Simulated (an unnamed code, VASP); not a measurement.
## ZrC in VASP and in the unnamed code

```xyz
2
Lattice="0.0000 2.3826 2.3826 2.3826 0.0000 2.3826 2.3826 2.3826 0.0000" Properties=species:S:1:pos:R:3 pbc="T T T"
Zr    2.3826    2.3826    2.3826
C     0.0000    0.0000    0.0000
```

Alike in both runs: task single point; functional r2SCAN; dispersion D4; k mesh 8 × 8 × 8; occupations gaussian, width 0.05 eV; no spin polarisation.

```csv
,VASP,unnamed code
version,VASP 6.6.1,unnamed code
potentials or method,"VASP PAW PBE potentials, release 64 (Zr_sv, C)","scalar-relativistic, plane waves, PAW"
plane-wave cutoff (eV),660,500
valence electrons in the cell,16,16
```

VASP gave:

```
gap on the k mesh at the Fermi level (eV) : none
pressure (GPa)                            : -8.3
```

Which values does the unnamed code return?

gap on the k mesh at the Fermi level (eV): none; pressure (GPa): -8.4.

VASP's potentials were made for PBE, not for r2SCAN. A gap of «none» marks a metal or a gap that the smearing closes.

How long it took:

|  | VASP | unnamed code |
| --- | --- | --- |
| wall time | not given | 0.68 s |
| run on | 1 core | 4 threads |
| processor | Intel Xeon 8259CL | Arm Neoverse V2 |
| launch command | `mpirun -np 1 vasp_std > vasp.out` | `dft run input.yaml --threads 4 --pin off --max-ram 8192MiB --backend cpu --events-out ev --progress --plain --runs-dir out` |

Each run was timed once on a host shared with other jobs, which can slow it. A time includes anything else that the run computed. The unnamed code was a development build. These times show the scale of the cost.
